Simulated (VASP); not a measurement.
# SiS3 (P6_3/mmc) in VASP: notebook, part 3 of 3

VASP 6.6.1. Earlier steps stand in the parts before.

### Step 4. Single point, r2SCAN

This run uses another cell than the first one, of 19.15 Å³/atom.

Contents of POSCAR:

```
SiS3
1.0
    6.0584293341      0.0000000000      0.0000000000
   -3.0292146670      5.2467537104      0.0000000000
    0.0000000000      0.0000000000      4.8192000964
Si S
2 6
Direct
    0.3333333333      0.6666666667      0.2500000000
    0.6666666667      0.3333333333      0.7500000000
    0.7945362303      0.5890724605      0.2500000000
    0.2054637697      0.7945362303      0.7500000000
    0.4109275395      0.2054637697      0.2500000000
    0.2054637697      0.4109275395      0.7500000000
    0.7945362303      0.2054637697      0.2500000000
    0.5890724605      0.7945362303      0.7500000000
```

Contents of INCAR.step1:

```
SYSTEM = SiS3
PREC = Accurate
ENCUT = 520
ISMEAR = 0
SIGMA = 0.1
LREAL = .False.
LASPH = .True.
NELM = 80
NBANDS = 32
GGA = PE
ALGO = Normal
EDIFF = 1E-4
LWAVE = .True.
LCHARG = .False.
```

Contents of INCAR.step2:

```
SYSTEM = SiS3
PREC = Accurate
ENCUT = 520
EDIFF = 1E-7
ISMEAR = 0
SIGMA = 0.1
LREAL = .False.
LASPH = .True.
NELM = 80
ALGO = Normal
ISIF = 2
LWAVE = .False.
LCHARG = .False.
METAGGA = R2SCAN
LMIXTAU = .True.
NBANDS = 32
ISTART = 1
```

Contents of KPOINTS:

```
Automatic mesh
0
Gamma
  6 6 4
  0 0 0
```

Potentials or basis: VASP PAW PBE potentials, release 64 (Si, S).

Run with:

```console
$ cat potpaw_PBE.64/Si/POTCAR potpaw_PBE.64/S/POTCAR > POTCAR
$ cp INCAR.step1 INCAR
$ mpirun -np 1 vasp_std > vasp.out
$ cp INCAR.step2 INCAR
$ mpirun -np 1 vasp_std > vasp.out
```

OUTCAR:

```text
SYSTEM = SiS3
   PREC = Accurate
   ENCUT = 520
   EDIFF = 1E-7
   ISMEAR = 0
   LREAL = .False.
   LASPH = .True.
   NELM = 80
   ISIF = 2
   METAGGA = R2SCAN
   ISTART = 1

 ion  position               nearest neighbor table
   1  0.333  0.667  0.250-   4 2.76   4 2.76   8 2.76   8 2.76   6 2.76   6 2.76
   2  0.667  0.333  0.750-   7 2.76   7 2.76   5 2.76   5 2.76   3 2.76   3 2.76
   3  0.795  0.589  0.250-   7 2.32   5 2.32   2 2.76   2 2.76
   4  0.205  0.795  0.750-   8 2.32   6 2.32   1 2.76   1 2.76
   5  0.411  0.205  0.250-   7 2.32   3 2.32   2 2.76   2 2.76
   6  0.205  0.411  0.750-   4 2.32   8 2.32   1 2.76   1 2.76
[... 946 lines left out ...]
  Total       -0.4345922     -0.4345922     -0.4020765     -0.0000000     -0.0000000      0.0000000
  in kB       -4.5453452     -4.5453452     -4.2052669     -0.0000000     -0.0000000      0.0000000
  external PRESSURE =      -4.4319858 kB  Pullay stress =       0.0000000 kB

 VOLUME and BASIS-vectors are now :
 -----------------------------------------------------------------------------
  energy-cutoff  :      520.00
  volume of cell :      153.19
      direct lattice vectors                 reciprocal lattice vectors
     6.058429334  0.000000000  0.000000000     0.165059283  0.095297021  0.000000000
    -3.029214667  5.246753710  0.000000000     0.000000000  0.190594043  0.000000000
     0.000000000  0.000000000  4.819200096     0.000000000  0.000000000  0.207503316

 POSITION                                       TOTAL-FORCE (eV/Angst)
 -----------------------------------------------------------------------------------
     -0.00000      3.49784      1.20480         0.000000      0.000000      0.000000
      3.02921      1.74892      3.61440         0.000000      0.000000      0.000000
      3.02921      3.09072      1.20480        -0.000000     -0.091421      0.000000
     -1.16203      4.16874      3.61440         0.079173     -0.045710      0.000000
      1.86718      1.07802      1.20480         0.079173      0.045710      0.000000
     -0.00000      2.15604      3.61440         0.000000      0.091421     -0.000000
      4.19125      1.07802      1.20480        -0.079173      0.045710     -0.000000
      1.16203      4.16874      3.61440        -0.079173     -0.045710     -0.000000
 -----------------------------------------------------------------------------------
    total drift:                               -0.000000      0.000000      0.000000

  FREE ENERGIE OF THE ION-ELECTRON SYSTEM (eV)
  ---------------------------------------------------
  free  energy   TOTEN  =       -57.9102719568 eV

  energy  without entropy=      -57.8841875999  energy(sigma->0) =      -57.89722978
```

OUTCAR.step1:

```text
SYSTEM = SiS3
   PREC = Accurate
   ENCUT = 520
   ISMEAR = 0
   LREAL = .False.
   LASPH = .True.
   NELM = 80
[... 976 lines left out ...]
     -0.00000      2.15604      3.61440        -0.000000     -0.102802     -0.000000
      4.19125      1.07802      1.20480         0.089029     -0.051401     -0.000000
      1.16203      4.16874      3.61440         0.089029      0.051401      0.000000
 -----------------------------------------------------------------------------------
    total drift:                               -0.000000      0.000000      0.000000

  FREE ENERGIE OF THE ION-ELECTRON SYSTEM (eV)
  ---------------------------------------------------
  free  energy   TOTEN  =       -28.8981497983 eV

  energy  without entropy=      -28.8713620715  energy(sigma->0) =      -28.88475593
```

Run time: 4.5 min. Hardware: 1 thread of Intel Xeon 6975P-C (Granite Rapids), shared host; peak memory 0.33 GiB.

What came out:

| Property | Result |
| --- | --- |
| Free energy | -57.9103 eV |
| Pressure | -0.4 GPa |
| Largest force | 0.091 eV/Å |
| Band gap on the k mesh | zero (bands 22 and 23 overlap by 1.37 eV) |

Forces on the atoms (eV/Å):
```
Si   0.000  0.000  0.000
Si   0.000  0.000  0.000
S    0.000 -0.091  0.000
S    0.079 -0.046  0.000
S    0.079  0.046  0.000
S    0.000  0.091  0.000
S   -0.079  0.046  0.000
S   -0.079 -0.046  0.000
```

Levels at points of the mesh, in eV from the Fermi level:
```
           k point  band 20  band 21  band 22  band 23  band 24  band 25
(0.00, 0.00, 0.00)    -2.47    -0.83    -0.13    -0.13     1.14     1.14
(0.50, 0.00, 0.00)    -1.56    -1.20    -1.02    -0.30    -0.06     0.47
(0.00, 0.00, 0.50)    -1.60     0.07     0.07     1.05     1.05     1.05
(0.50, 0.00, 0.50)    -1.20     0.06     0.06     0.27     0.27     1.02
```

Caveat: the PAW data sets were made with another functional, which shifts forces and pressure a little.

### Step 5. Single point, r2SCAN

This run uses another cell than the first one, of 19.59 Å³/atom.

Contents of POSCAR:

```
SiS3
1.0
    6.1598270583      0.0000000000      0.0000000000
   -3.0799135291      5.3345667154      0.0000000000
    0.0000000000      0.0000000000      4.7686277575
Si S
2 6
Direct
    0.3333333333      0.6666666667      0.2500000000
    0.6666666667      0.3333333333      0.7500000000
    0.7912284031      0.5824568063      0.2500000000
    0.2087715969      0.7912284031      0.7500000000
    0.4175431937      0.2087715969      0.2500000000
    0.2087715969      0.4175431937      0.7500000000
    0.7912284031      0.2087715969      0.2500000000
    0.5824568063      0.7912284031      0.7500000000
```

Contents of INCAR.step1:

```
SYSTEM = SiS3
  PREC = Accurate
  ENCUT = 520
  ISMEAR = 0
  SIGMA = 0.1
  LREAL = .FALSE.
  LASPH = .TRUE.
  NELM = 60
  NBANDS = 32
  GGA = PE
  ALGO = Normal
  EDIFF = 1E-4
  LWAVE = .TRUE.
  LCHARG = .FALSE.
```

Contents of INCAR.step2:

```
SYSTEM = SiS3
  PREC = Accurate
  ENCUT = 520
  EDIFF = 1E-6
  ISMEAR = 0
  SIGMA = 0.1
  LREAL = .FALSE.
  LASPH = .TRUE.
  NELM = 60
  ALGO = Normal
  ISIF = 2
  LWAVE = .FALSE.
  LCHARG = .FALSE.
  METAGGA = R2SCAN
  LMIXTAU = .TRUE.
  NBANDS = 32
  ISTART = 1
```

Contents of KPOINTS:

```
Automatic mesh
0
G
  6 6 8
  0 0 0
```

Run with:

```console
$ cat potpaw_PBE.64/Si/POTCAR potpaw_PBE.64/S/POTCAR > POTCAR
$ cp INCAR.step1 INCAR
$ mpirun -np 1 vasp_std > vasp.out
$ cp INCAR.step2 INCAR
$ mpirun -np 1 vasp_std > vasp.out
```

It took 7 min on 1 thread of Intel Xeon 6975P-C (Granite Rapids), shared host; peak memory 0.37 GiB.

Results (log left out):

```
Free energy            : -57.9806 eV
Pressure               : -0.3 GPa
Largest force          : 0.092 eV/Å
Band gap on the k mesh : zero (bands 22 and 23 overlap by 1.54 eV)
```

Forces on the atoms (eV/Å):
```
Si   0.000  0.000  0.000
Si   0.000  0.000  0.000
S    0.000 -0.092  0.000
S    0.080 -0.046  0.000
S    0.080  0.046  0.000
S    0.000  0.092  0.000
S   -0.080  0.046  0.000
S   -0.080 -0.046  0.000
```

Stress tensor (GPa, compression positive):
```
-0.40  0.00  0.00
 0.00 -0.40  0.00
 0.00  0.00 -0.09
```

Levels at points of the mesh, in eV from the Fermi level:
```tsv
k point	band 18	band 19	band 20	band 21	band 22	band 23	band 24	band 25	band 26	band 27
(0.00, 0.00, 0.00)	-3.04	-2.55	-2.55	-0.85	-0.20	-0.20	1.05	1.05	1.31	2.44
(0.50, 0.00, 0.00)	-3.60	-1.70	-1.69	-1.40	-0.85	-0.29	0.00	0.41	0.68	1.10
(0.00, 0.00, 0.50)	-2.21	-1.36	-1.36	0.08	0.08	1.03	1.03	1.03	1.03	1.85
(0.50, 0.00, 0.50)	-3.12	-1.04	-1.04	0.14	0.14	0.25	0.25	1.04	1.04	1.45
```

Caveat: the PAW data sets were made with another functional, which shifts forces and pressure a little.

### Step 6. Summary

```csv
cell,k mesh,gap on the mesh (eV),pressure (GPa),largest force (eV/Å)
"a = 5.736, b = 5.736, c = 5.083 Å, angles 90.0, 90.0, 120.0°, 8 atoms, atomic positions A",3 × 3 × 4,none,-0.2,0.07
"a = 6.107, b = 6.107, c = 4.901 Å, angles 90.0, 90.0, 120.0°, 8 atoms, atomic positions B",3 × 3 × 4,none,-9.8,0.62
"a = 6.058, b = 6.058, c = 4.819 Å, angles 90.0, 90.0, 120.0°, 8 atoms, atomic positions C",6 × 6 × 4,none,-0.4,0.09
"a = 6.160, b = 6.160, c = 4.769 Å, angles 90.0, 90.0, 120.0°, 8 atoms, atomic positions D",6 × 6 × 8,none,-0.3,0.09
```

Alike in all rows: task single point; level r2SCAN; potentials or basis VASP PAW PBE potentials, release 64 (Si, S); no spin polarisation; cutoff (eV) 520; smearing gaussian 0.1 eV.

Caveats: some runs use coarse meshes; the PAW data sets were made with another functional, which shifts forces and pressure a little.

Absolute energies hang on the potentials; compare differences alone.
